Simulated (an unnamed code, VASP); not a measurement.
# Two plane-wave programs on Al3InAs4

```
Al In As
1.0
     4.14500    0.00000    0.00000
     0.00000    4.12628    5.80931
     0.00000   -4.12628    5.80931
Al In As
3 1 4
Cartesian
  0.0000 0.0000 -0.0016
  2.0725 2.0695 2.9009
  2.0725 -2.0695 2.9009
  0.0000 0.0000 5.8140
  0.0000 2.1510 7.3281
  2.0725 0.0000 4.2249
  0.0000 -2.1510 7.3281
  2.0725 0.0000 10.1699
```

Alike in both runs: functional PBE; k mesh 4 × 4 × 4; occupations gaussian, width 0.1 eV; no spin polarisation.

The unnamed code relaxed the structure, and its values are those at the end. VASP's run is a single point on that final structure, the one shown.

|  | VASP | unnamed code |
| --- | --- | --- |
| version | VASP 6.6.1 | unnamed code |
| potentials or method | VASP PAW PBE potentials, release 64 (Al, In_d, As) | scalar-relativistic, plane waves, PAW |
| plane-wave cutoff (eV) | 520 | 420 |
| valence electrons in the cell | 42 | 82 |

|  | VASP | unnamed code | unnamed code less VASP |
| --- | --- | --- | --- |
| gap on the k mesh at the Fermi level (eV) | 1.01 | 1.01 | -0.003 |
| least direct gap on the mesh (eV) | 1.01 | 1.01 | -0.003 |
| pressure (GPa) | 0.2 | 0.1 | -0.12 |
| rms of the force components (eV/Å) | 0.002 | 0.003 | +0.0011 |

With one functional, cell and mesh, what is left measures potentials, basis and numerics. VASP's potentials hold 42 valence electrons a cell and the unnamed code's 82, so a difference there can come from the potentials and not from the codes.

Time and hardware:

|  | unnamed code | VASP |
| --- | --- | --- |
| wall time | 160 s | not given |
| run on | 1 thread | 1 core |
| processor | Intel Xeon at 2.5 GHz (Skylake/Cascade Lake) | Intel Xeon 6975P-C (Granite Rapids) |
| launch command | `dft run input.yaml --threads 1 --pin off --max-ram 2560MiB --backend cpu --events-out ev --progress --plain --runs-dir out` | `mpirun -np 1 vasp_std > vasp.out` |

Each time is that of a single run on a host shared with other jobs, which can slow it. The unnamed code's time covers its whole relaxation, of 5 steps. The unnamed code was a development build.
